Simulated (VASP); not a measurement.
CuW3: relaxation of cell and atoms with PBE

Crystal: CuW3.

```
Cu W
1.0
     0.00000    3.12745    3.12745
     3.12745    0.00000    3.12745
     3.12745    3.12745    0.00000
Cu W
1 3
Direct
  0.00000 0.00000 0.00000
  0.50000 0.50000 0.50000
  0.25000 0.25000 0.25000
  0.75000 0.75000 0.75000
```

```
Program                : VASP 6.6.1
Task                   : relaxation of cell and atoms
Functional             : PBE
Potentials or basis    : VASP PAW PBE potentials, release 64 (Cu, W_sv)
Cutoff                 : 600 eV
k mesh                 : 12 × 12 × 12
Occupations            : gaussian, width 0.1 eV
Spin                   : no spin polarisation
Dipole correction      : no
Further INCAR settings : ALGO = Normal; EDIFF = 1e-07; IBRION = 2; EDIFFG = -0.01; NSW = 100; ISIF = 3
```

| Quantity | Value |
| --- | --- |
| Relaxed volume | 15.34 Å³/atom |
| Relaxed cell | a = 4.427 Å, b = 4.427 Å, c = 4.427 Å, α = 60.00°, β = 60.00°, γ = 60.00° |
| Space group after relaxing (to 0.1 Å) | Fm-3m (No. 225) |
| Energy gained by relaxing | 0.1 meV/atom |
| Ionic steps | 3 |
| Pressure after relaxing | 0.0 GPa |
| Band gap on the k mesh | zero (an odd number of electrons rules out a gap without spin polarisation) |

The path:
| step | energy change (eV) | largest force (eV/Å) | pressure (GPa) | volume (Å³) |
| --- | --- | --- | --- | --- |
| 1 | 0.0000 | 0.0000 | 0.71 | 61.18 |
| 2 | 0.0020 | 0.0000 | -1.76 | 61.78 |
| 3 | -0.0004 | 0.0000 | 0.00 | 61.35 |

Final structure:
```xyz
4
Lattice="0.0000 3.1303 3.1303 3.1303 0.0000 3.1303 3.1303 3.1303 0.0000" Properties=species:S:1:pos:R:3 pbc="T T T"
Cu    0.0000    0.0000    0.0000
W     3.1303    3.1303    3.1303
W     1.5652    1.5652    1.5652
W     4.6955    4.6955    4.6955
```

Levels at points of the mesh, in eV from the Fermi level:
```
           k point  band 23  band 24  band 25  band 26  band 27  band 28  band 29  band 30
(0.00, 0.00, 0.00)    -2.04    -1.66    -1.66    -1.66     2.99     2.99     2.99     3.10
(0.50, 0.00, 0.00)    -2.69    -2.69    -0.67    -0.67     0.40     0.40     0.43     2.78
(0.50, 0.50, 0.00)    -2.05    -2.03    -0.60    -0.60     0.31     0.66     0.66     1.86
```

Run time: 7 min on 1 thread of Oxide Virtual Turin-like Processor, with other jobs on the host, peak memory 0.27 GiB.

Caveat: spin-orbit coupling is left out, which moves the levels of the heavy elements.
